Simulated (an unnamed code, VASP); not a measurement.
**Two plane-wave programs on CoSi2**

The input INCAR:

```
  PREC = Accurate
  ENCUT = 520
  EDIFF = 1E-6
  ISMEAR = 0
  SIGMA = 0.15
  LREAL = False
  LASPH = True
  NELM = 80
  ALGO = Normal
  ISIF = 2
  LWAVE = False
  LCHARG = False
  GGA = PS
  NBANDS = 46
```

KPOINTS

```
regular mesh
0
Gamma
  12 12 5
```

The input POSCAR:

```
CoSi2
1.0
   -2.6562539695     -2.6562539695      0.0000000000
    2.6562539695     -2.6562539695      0.0000000000
    0.0000000000      0.0000000000     10.6250158778
Co Si
4 8
Direct
    0.5000000000      0.5000000000      0.2500000000
    0.0000000000      0.0000000000      0.5000000000
    0.5000000000      0.5000000000      0.7500000000
    0.0000000000      0.0000000000      0.0000000000
    0.5000000000      0.0000000000      0.1250000000
    0.0000000000      0.5000000000      0.3750000000
    0.5000000000      0.0000000000      0.6250000000
    0.0000000000      0.5000000000      0.8750000000
    0.5000000000      0.0000000000      0.3750000000
    0.0000000000      0.5000000000      0.6250000000
    0.5000000000      0.0000000000      0.8750000000
    0.0000000000      0.5000000000      0.1250000000
```

Input for the unnamed code:

```yaml
crystal:
  lattice:
    - [-2.6562539695, -2.6562539695, 0.0]
    - [2.6562539695, -2.6562539695, 0.0]
    - [0.0, 0.0, 10.6250158778]
  atoms:
    - { symbol: Co, position: [0.5, 0.5, 0.25] }
    - { symbol: Co, position: [0.0, 0.0, 0.5] }
    - { symbol: Co, position: [0.5, 0.5, 0.75] }
    - { symbol: Co, position: [0.0, 0.0, 0.0] }
    - { symbol: Si, position: [0.5, 0.0, 0.125] }
    - { symbol: Si, position: [0.0, 0.5, 0.375] }
    - { symbol: Si, position: [0.5, 0.0, 0.625] }
    - { symbol: Si, position: [0.0, 0.5, 0.875] }
    - { symbol: Si, position: [0.5, 0.0, 0.375] }
    - { symbol: Si, position: [0.0, 0.5, 0.625] }
    - { symbol: Si, position: [0.5, 0.0, 0.875] }
    - { symbol: Si, position: [0.0, 0.5, 0.125] }
basis:
  ecutwfc: 420
kpoints:
  mp_grid: { grid: [12, 12, 5] }
hamiltonian:
  xc: pbesol
scf:
  occupations: { method: gaussian, width: 0.15 }
output:
  forces: true
  stress: true
  eigenvalues: true
```

Alike in both runs: task single point; functional PBEsol; k mesh 12 × 12 × 5; occupations gaussian, width 0.15 eV; no spin polarisation.

|  | VASP | unnamed code |
| --- | --- | --- |
| version | VASP 6.6.1 | unnamed code |
| potentials or method | VASP PAW PBE potentials, release 64 (Co, Si) | scalar-relativistic, plane waves, PAW |
| plane-wave cutoff (eV) | 520 | 420 |
| valence electrons in the cell | 68 | 100 |

```csv
,VASP,unnamed code,unnamed code less VASP
gap on the k mesh at the Fermi level (eV),none,none,-
pressure (GPa),0.2,0.0,-0.17
```

VASP's potentials were made for PBE, not for PBEsol. A gap of «none» marks a metal or a gap that the smearing closes. VASP's potentials hold 68 valence electrons a cell and the unnamed code's 100, so a difference there can come from the potentials and not from the codes.

Run times:

- unnamed code: 27 s of wall time on 2 threads of an Arm Neoverse V1, started by `dft run input.yaml --threads 2 --pin off --max-ram 5120MiB --backend cpu --events-out ev --progress --plain --runs-dir out`.

Each time is that of a single run on a shared host, so it is rough. A run may also have computed things that aren't shown. The unnamed code was a development build.
